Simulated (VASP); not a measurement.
# Mg in VASP: single point with PBEsol+D4

Aim: the single point of Mg with PBEsol+D4.

Everything below comes from runs of VASP 6.6.1. Logs are shortened: lines on timing, memory, paths and dates and some standing lists are left out, and cuts for length are marked.

**1. The cell of the first run**

The cell holds a slab with vacuum, 3 atoms: a = 3.250 Å, b = 3.250 Å, c = 25.397 Å, α = 90.00°, β = 90.00°, γ = 120.00°.

**2. Single point, PBEsol+D4**

Input file INCAR:

```
PREC = Accurate ; ENCUT = 520
EDIFF = 1E-6 ; ISMEAR = 1
SIGMA = 0.1 ; LREAL = False
LASPH = True ; NELM = 120
ALGO = Normal ; ISIF = 2
LWAVE = False ; LCHARG = False
LDIPOL = True ; IDIPOL = 3
DIPOL = 0.5 0.5 0.376 ; GGA = PS
IVDW = 13 ; NBANDS = 10
GGA_COMPAT = False ; NELMDL = -8
```

Input file KPOINTS:

```
regular mesh
0
Gamma
  12 12 1
```

Input file POSCAR:

```
Mg
1.0
    3.2499136945      0.0000000000      0.0000000000
   -1.6249568473      2.8145078196      0.0000000000
    0.0000000000      0.0000000000     25.3967271206
Mg
3
Direct
    0.6666666667      0.3333333333      0.2756260666
    0.3333333333      0.6666666667      0.3762880606
    0.6666666667      0.3333333333      0.4751555654
```

Potentials or basis: VASP PAW PBE potentials, release 64 (Mg).

Run with:

```sh
$ cat potpaw_PBE.64/Mg/POTCAR > POTCAR
$ mpirun -np 1 vasp_std > vasp.out
```

OUTCAR:

```text
PREC = Accurate
   ENCUT = 520
   EDIFF = 1E-6
   ISMEAR = 1
   LREAL = False
   LASPH = True
   NELM = 120
   ISIF = 2
   GGA = PS
   IVDW = 13
   NELMDL = -8

 ion  position               nearest neighbor table
   1  0.667  0.333  0.276-   2 3.17   2 3.17   2 3.17
   2  0.333  0.667  0.376-   3 3.13   3 3.13   3 3.13   1 3.17   1 3.17   1 3.17
   3  0.667  0.333  0.475-   2 3.13   2 3.13   2 3.13

  LATTYP: Found a hexagonal cell.
 ALAT       =     3.2499136945
 C/A-ratio  =     7.8145850961

  Lattice vectors:

 A1 = (   3.2499136945,   0.0000000000,   0.0000000000)
 A2 = (  -1.6249568473,   2.8145078196,   0.0000000000)
 A3 = (   0.0000000000,   0.0000000000,  25.3967271206)

Analysis of symmetry for initial positions (statically):
=====================================================================
 Subroutine PRICEL returns:
 Original cell was already a primitive cell.

 Routine SETGRP: Setting up the symmetry group for a
 hexagonal supercell.

 Subroutine GETGRP returns: Found  6 space group operations
 (whereof  6 operations were pure point group operations)
 out of a pool of 24 trial point group operations.

The static configuration has the point symmetry C_3v.

Analysis of symmetry for dynamics (positions and initial velocities):
=====================================================================
 Subroutine PRICEL returns:
 Original cell was already a primitive cell.

 Routine SETGRP: Setting up the symmetry group for a
 hexagonal supercell.

 Subroutine GETGRP returns: Found  6 space group operations
 (whereof  6 operations were pure point group operations)
 out of a pool of 24 trial point group operations.

The dynamic configuration has the point symmetry C_3v.

 Subroutine INISYM returns: Found  6 space group operations
 (whereof  6 operations are pure point group operations),
 and found     1 'primitive' translations

----------------------------------------------------------------------------------------

                                     Primitive cell

  volume of cell :     232.3015

  direct lattice vectors                    reciprocal lattice vectors
     3.249913695  0.000000000  0.000000000     0.307700479  0.177650954  0.000000000
    -1.624956847  2.814507820  0.000000000     0.000000000  0.355301909  0.000000000
     0.000000000  0.000000000 25.396727121     0.000000000  0.000000000  0.039375152

  length of vectors
     3.249913695  3.249913695 25.396727121     0.355301909  0.355301909  0.039375152

  position of ions in fractional coordinates (direct lattice)
     0.666666667  0.333333333  0.275626067
     0.333333333  0.666666667  0.376288061
     0.666666667  0.333333333  0.475155565

  ion indices of the primitive-cell ions
   primitive index   ion index
                 1           1
                 2           2
                 3           3

----------------------------------------------------------------------------------------

 KPOINTS: regular mesh

Automatic generation of k-mesh.
 Grid dimensions read from file:
 generate k-points for:   12   12    1

 Generating k-lattice:

  Cartesian coordinates                     Fractional coordinates (reciprocal lattice)
     0.025641707  0.014804246  0.000000000     0.083333333  0.000000000  0.000000000
     0.000000000  0.029608492  0.000000000     0.000000000  0.083333333  0.000000000
     0.000000000  0.000000000  0.039375152     0.000000000  0.000000000  1.000000000

  Length of vectors
     0.029608492  0.029608492  0.039375152

  Shift w.r.t. Gamma in fractional coordinates (k-lattice)
     0.000000000  0.000000000  0.000000000

 Subroutine IBZKPT returns following result:
 ===========================================

 Found     19 irreducible k-points:

 Following reciprocal coordinates:
            Coordinates               Weight
  0.000000  0.000000  0.000000      1.000000
  0.083333  0.000000  0.000000      6.000000
  0.166667  0.000000  0.000000      6.000000
  0.250000 -0.000000  0.000000      6.000000
  0.333333 -0.000000  0.000000      6.000000
  0.416667  0.000000  0.000000      6.000000
[... 11 lines left out ...]
  0.333333  0.250000  0.000000     12.000000
  0.333333  0.333333  0.000000      2.000000
   k-points           NKPTS =     19   k-points in BZ     NKDIM =     19   number of bands    NBANDS=     10
   number of dos      NEDOS =    301   number of ions     NIONS =      3
   total plane-waves  NPLWV = 110592
   dimension x,y,z NGX =    24 NGY =   24 NGZ =  192
   dimension x,y,z NGXF=    48 NGYF=   48 NGZF=  384
   ions per type =               3
   NGX,Y,Z   is equivalent  to a cutoff of  12.28, 12.28, 12.57 a.u.
   NGXF,Y,Z  is equivalent  to a cutoff of  24.55, 24.55, 25.14 a.u.
 SYSTEM =  unknown system
   PREC   = accura    normal or accurate (medium, high low for compatibility)
   ISTART =      0    job   : 0-new  1-cont  2-samecut
   ICHARG =      2    charge: 1-file 2-atom 10-const
   ISPIN  =      1    spin polarized calculation?
   LNONCOLLINEAR =      F non collinear calculations
   LSORBIT =      F    spin-orbit coupling
   LASPH  =      T    aspherical Exc in radial PAW
   ENCUT  =  520.0 eV  38.22 Ry    6.18 a.u.   6.04  6.04 47.22*2*pi/ulx,y,z
   NELM   =    120;   NELMIN=  2; NELMDL= -8     # of ELM steps
   EDIFF  = 0.1E-05   stopping-criterion for ELM
   LREAL  =      F    real-space projection
[... 7 lines left out ...]
   TEBEG  =    0.0;   TEEND  =   0.0 temperature during run
   PSTRESS=    0.0 pullay stress
   NELECT =       6.0000    total number of electrons
   NUPDOWN=      -1.0000    fix difference up-down
   EMIN   =  10.00;   EMAX   =-10.00  energy-range for DOS
   EFERMI =   0.00;   METHOD = LEGACY
   ISMEAR =     1;   SIGMA  =   0.10  broadening in eV -4-tet -1-fermi 0-gaus
   EFERMI_NEDOS =   21; number of points for ismear=-14 and -15
   IALGO  =     38    algorithm
   IMIX   =      4    mixing-type and parameters
     AMIX     =   0.40;   BMIX     =  1.00
     AMIX_MAG =   1.60;   BMIX_MAG =  1.00
  volume/ion in A,a.u.               =      77.43       522.55
  Fermi-wavevector in a.u.,A,eV,Ry     =   0.483921  0.914478  3.186207  0.234180
  Thomas-Fermi vector in A             =   1.483342
   LORBIT       =      0    0 simple, 1 ext, 2 COOP (PROOUT), +10 PAW based schemes
   GGA     = PS    functional components
   LHFCALC =     F    Hartree Fock is set to
   AEXX    =    0.0000 exact exchange contribution
   IVDW    =    13    specifies the selected vdW correction
   LEPSILON=     F    determine dielectric tensor
   LRPA    =     F    only Hartree local field effects (RPA)
 non-spin polarized calculation
 Methfessel and Paxton  Order N= 1 SIGMA  =   0.10
  energy-cutoff  :      520.00
  volume of cell :      232.30
 maximum number of plane-waves:      6330
   NGX = 13   NGY = 13   NGZ = 95

 dipolmoment           0.000000      0.000000     -0.000086 electrons x Angstroem

 number of electron       6.0000000 magnetization

 dipolmoment           0.000000      0.000000      0.000066 electrons x Angstroem

 Free energy of the ion-electron system (eV)
  ---------------------------------------------------
  ext. energy  EPLUGINS =         0.00000000
  ---------------------------------------------------
  free energy    TOTEN  =        -4.40060569 eV

  energy without entropy =       -4.40057853  energy(sigma->0) =       -4.40059664

 E-fermi :  -1.9592     XC(G=0):  -3.2405

 val. band max:       -1.9941087633   @ k =   0.3333   0.2500   0.0000
 cond. band min:      -1.9560259628   @ k =   0.5000  -0.0000   0.0000
 fundamental gap:      0.0380828006
 Fermi energy:        -1.9591944311

 k-point     1 :       0.0000    0.0000    0.0000
  band No.  band energies     occupation
      1      -8.2087      2.00000
      2      -6.8609      2.00000
      3      -4.7133      2.00000
      4      -2.5325      2.00000
      5       0.0468      0.00000
      6       1.4664      0.00000
      7       1.8964      0.00000
      8       2.7099      0.00000
      9       2.7566      0.00000
     10       4.4078      0.00000

 k-point     2 :       0.0833    0.0000    0.0000
  band No.  band energies     occupation
      1      -8.0770      2.00000
      2      -6.7302      2.00000
      3      -4.5834      2.00000
      4      -2.4088      2.00000
      5       0.1718      0.00000
      6       1.5953      0.00000
      7       2.0268      0.00000
      8       2.8382      0.00000
      9       2.8848      0.00000
     10       4.5297      0.00000

 k-point     3 :       0.1667    0.0000    0.0000
  band No.  band energies     occupation
      1      -7.6828      2.00000
      2      -6.3391      2.00000
      3      -4.1950      2.00000
      4      -2.0377      1.97216
      5       0.5405      0.00000
      6       1.9793      0.00000
      7       2.4160      0.00000
      8       3.2143      0.00000
      9       3.2635      0.00000
     10       4.3910      0.00000

 k-point     4 :       0.2500   -0.0000    0.0000
  band No.  band energies     occupation
      1      -7.0294      2.00000
      2      -5.6912      2.00000
      3      -3.5540      2.00000
      4      -1.4193     -0.00000
      5       1.0694      0.00000
      6       2.1966      0.00000
      7       2.5726      0.00000
      8       3.0888      0.00000
      9       3.2960      0.00000
     10       3.8896      0.00000
[... 157 lines left out ...]
 k-point    17 :       0.2500    0.2500    0.0000
  band No.  band energies     occupation
      1      -4.7146      2.00000
      2      -3.4029      2.00000
      3      -1.4203     -0.00000
      4      -0.2520     -0.00000
      5       0.0198     -0.00000
      6       0.6778      0.00000
      7       0.8900      0.00000
      8       1.5465      0.00000
      9       2.9238      0.00000
     10       3.5370      0.00000

 k-point    18 :       0.3333    0.2500    0.0000
  band No.  band energies     occupation
      1      -3.4580      2.00000
      2      -2.1904      2.00514
      3      -1.9941      1.55290
      4      -0.6516     -0.00000
      5      -0.6275     -0.00000
      6       0.2383      0.00000
      7       1.0134      0.00000
      8       1.6749      0.00000
      9       2.0458      0.00000
     10       3.1070      0.00000

 k-point    19 :       0.3333    0.3333    0.0000
  band No.  band energies     occupation
      1      -2.2072      2.00253
      2      -2.0955      2.06604
      3      -2.0045      1.68671
      4      -1.2174     -0.00000
      5      -0.8838     -0.00000
      6      -0.0452     -0.00000
      7       1.0722      0.00000
      8       1.6988      0.00000
      9       1.7910      0.00000
     10       3.0671      0.00000

------------------------ aborting loop because EDIFF is reached ----------------------------------------

 vacuum level on the upper side and lower side of the slab       (xc-potential included)        -0.011        -0.012

  DFT-D4 for vdW energy calculation

  Edisp (eV):   -0.18447

  FORCE on cell =-STRESS in cart. coord.  units (eV):
  Direction    XX          YY          ZZ          XY          YZ          ZX
  --------------------------------------------------------------------------------------
  -------------------------------------------------------------------------------------
  Total      -1.25709    -1.25709     0.71078     0.00000     0.00000     0.00000
  in kB      -8.67009    -8.67009     4.90220     0.00000     0.00000     0.00000
  external pressure =       -4.15 kB  Pullay stress =        0.00 kB

 VOLUME and BASIS-vectors are now :
 -----------------------------------------------------------------------------
  energy-cutoff  :      520.00
  volume of cell :      232.30
      direct lattice vectors                 reciprocal lattice vectors
     3.249913695  0.000000000  0.000000000     0.307700479  0.177650954  0.000000000
    -1.624956847  2.814507820  0.000000000     0.000000000  0.355301909  0.000000000
     0.000000000  0.000000000 25.396727121     0.000000000  0.000000000  0.039375152

 POSITION                                       TOTAL-FORCE (eV/Angst)
 -----------------------------------------------------------------------------------
      1.62496      0.93817      7.00000        -0.000000     -0.000000     -0.112247
     -0.00000      1.87634      9.55649         0.000000      0.000000     -0.057349
      1.62496      0.93817     12.06740        -0.000000     -0.000000      0.169596
 -----------------------------------------------------------------------------------
    total drift:                               -0.000000      0.000000     -0.000007

  FREE ENERGIE OF THE ION-ELECTRON SYSTEM (eV)
  ---------------------------------------------------
  free  energy   TOTEN  =        -4.5850779641 eV

  energy  without entropy=       -4.5850508049  energy(sigma->0) =       -4.58506891

 vacuum level on the upper side and lower side of the slab         1.945         1.944
```

Wall time 69 s (1 thread of Intel Xeon 8481C, shared host); peak memory 0.3 GiB.

Results:

* Free energy: -4.5851 eV
* Largest force: 0.170 eV/Å
* Band gap on the k mesh: zero (bands 3 and 4 overlap by 1.11 eV)
* Dispersion energy per atom: -0.061 eV

Forces on the atoms (eV/Å):
```
Mg   0.000  0.000 -0.112
Mg   0.000  0.000 -0.057
Mg   0.000  0.000  0.170
```

Levels at points of the mesh, in eV from the Fermi level:
| k point | band 1 | band 2 | band 3 | band 4 | band 5 | band 6 | band 7 | band 8 |
| --- | --- | --- | --- | --- | --- | --- | --- | --- |
| (0.00, 0.00, 0.00) | -6.25 | -4.90 | -2.75 | -0.57 | 2.01 | 3.43 | 3.86 | 4.67 |
| (0.50, 0.00, 0.00) | -1.67 | -1.58 | -0.57 | 0.00 | 1.76 | 2.00 | 3.72 | 4.07 |

Caveat: the PAW data sets were made with another functional, which shifts forces and pressure a little.

The gap in the log of VASP goes by the Fermi energy; the results here count the filled bands.